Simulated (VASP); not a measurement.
## TiS2: single point with r2SCAN

TiS2:

```xyz
3
Lattice="3.6084 0.0000 0.0000 -1.8042 3.1250 0.0000 0.0000 0.0000 5.7387" Properties=species:S:1:pos:R:3 pbc="T T T"
Ti    0.0000    0.0000    0.0000
S     0.0000    2.0833    1.3276
S     1.8042    1.0417    4.4111
```

This cell differs from its parent crystal: biaxial xy strain +5.8%.

```yaml
Program: VASP 6.6.1
Task: single point
Functional: r2SCAN
Potentials_or_basis: VASP PAW PBE potentials, release 64 (Ti_sv, S)
Cutoff: 550 eV
k_mesh: 12 × 12 × 4
Occupations: gaussian, width 0.01 eV
Spin: no spin polarisation
Dipole_correction: no
Further_INCAR_settings: ALGO = Normal; EDIFF = 1e-06; NBANDS = 19
```

```
Pressure               : -5.1 GPa
Largest force          : 0.025 eV/Å
Band gap on the k mesh : 0.42 eV (least direct gap 0.49 eV)
```

Forces in eV/Å, atoms in the order of the input:
```
Ti   0.000  0.000  0.000
S    0.000  0.000 -0.025
S    0.000  0.000  0.025
```

Stress tensor (GPa, compression positive):
```
-7.68  0.00  0.00
 0.00 -7.68  0.00
 0.00  0.00  0.08
```

Levels at points of the mesh, in eV from the valence-band top:
```tsv
k point	band 8	band 9	band 10	band 11	band 12	band 13	band 14	band 15	band 16	band 17
(0.00, 0.00, 0.00)	-3.29	-3.29	-0.36	-0.36	0.00	0.48	0.48	1.34	3.47	3.47
(0.50, 0.00, 0.00)	-3.56	-2.87	-2.62	-2.26	-1.99	0.55	1.31	1.52	3.45	3.61
(0.00, 0.00, 0.50)	-3.26	-3.26	-1.83	-0.47	-0.47	0.47	0.47	1.65	3.67	3.67
(0.50, 0.00, 0.50)	-4.15	-3.00	-2.47	-1.78	-1.20	0.42	1.30	1.51	3.30	3.73
```

It took 12 min on 1 thread of Intel Xeon 8259CL, on a shared host, peak memory 0.22 GiB.

Caveat: the cell differs from its parent crystal (biaxial xy strain +5.8%); the stress differs along the axes, from -8 to 0 GPa; the PAW data sets were made with another functional, which shifts forces and pressure a little. A k mesh can miss the band edges.
